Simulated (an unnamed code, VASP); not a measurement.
# One calculation of Cd, two programs

File POSCAR:

```
Cd
1.0
    1.8793913100      3.2425025800      0.0110442900
   -1.8974518700      3.2529296500      0.0099419800
    0.0017901200      0.0196731800      6.1135686100
Cd
2
Direct
    0.3852680000      0.1265780000      0.1805230000
    0.6251530000      0.7234080000      0.8399160000
```

Contents of INCAR.step1:

```
PREC     = Accurate       # precision mode
ENCUT    = 700            # plane-wave cutoff, eV
ISMEAR   = -1             # smearing method
SIGMA    = 0.0798         # smearing width, eV
LREAL    = False          # projectors in reciprocal space
LASPH    = True           # aspherical terms in the spheres
NELM     = 120            # most SCF steps
NBANDS   = 27             # bands
GGA      = PE             # functional
ALGO     = Normal         # electronic algorithm
EDIFF    = 1E-5           # SCF threshold, eV
LWAVE    = True           # write WAVECAR
LCHARG   = False          # write CHGCAR
GGA_COMPAT= False
```

Contents of INCAR.step2:

```
PREC     = Accurate       # precision mode
ENCUT    = 700            # plane-wave cutoff, eV
EDIFF    = 1E-6           # SCF threshold, eV
ISMEAR   = -1             # smearing method
SIGMA    = 0.0798         # smearing width, eV
LREAL    = False          # projectors in reciprocal space
LASPH    = True           # aspherical terms in the spheres
NELM     = 120            # most SCF steps
ALGO     = Normal         # electronic algorithm
ISIF     = 2              # what is computed and relaxed
LWAVE    = False          # write WAVECAR
LCHARG   = False          # write CHGCAR
METAGGA  = R2SCAN         # meta-GGA
LMIXTAU  = True         
NBANDS   = 27             # bands
ISTART   = 1            
GGA_COMPAT= False
```

File KPOINTS:

```
Automatic mesh
0
Gamma
  6 6 3
```

Input for the unnamed code:

```yaml
crystal:
  lattice:
    - [1.87939131, 3.24250258, 0.01104429]
    - [-1.89745187, 3.25292965, 0.00994198]
    - [0.00179012, 0.01967318, 6.11356861]
  atoms:
    - { symbol: Cd, position: [0.385268, 0.126578, 0.180523] }
    - { symbol: Cd, position: [0.625153, 0.723408, 0.839916] }
kpoints:
  mp_grid: { grid: [6, 6, 3], shift: [0.0, 0.0, 0.0] }
magnetization:
  spin_polarized: false
scf:
  occupations: { method: fermi_dirac, width: 0.0798 }
hamiltonian:
  pseudopotentials: { kind: paw }
  xc: r2scan
basis:
  ecutwfc: 500
output:
  forces: true
  stress: true
  eigenvalues: true
```

Alike in both runs: task single point; functional r2SCAN; k mesh 6 × 6 × 3; occupations fermi-dirac, width 0.0798 eV; no spin polarisation.

|  | VASP | unnamed code |
| --- | --- | --- |
| version | VASP 6.6.1 | unnamed code |
| potentials or method | VASP PAW PBE potentials, release 64 (Cd_sv_GW), cutoff 700 eV | PAW plane waves |
| valence electrons in the cell | 40 | 40 |

```csv
,VASP,unnamed code,unnamed code less VASP
gap on the k mesh at the Fermi level (eV),none,none,-
pressure (GPa),1.3,1.3,+0.02
"traceless stress, the component that is largest in VASP (GPa)",-5.79,-5.79,+0.005
rms of the force components (eV/Å),1.348,1.347,-0.0008
```

VASP's potentials were made for PBE, not for r2SCAN. Atom by atom the forces differ by 0.001 eV/Å (rms over components). A gap of «none» marks a metal or a gap that the smearing closes.
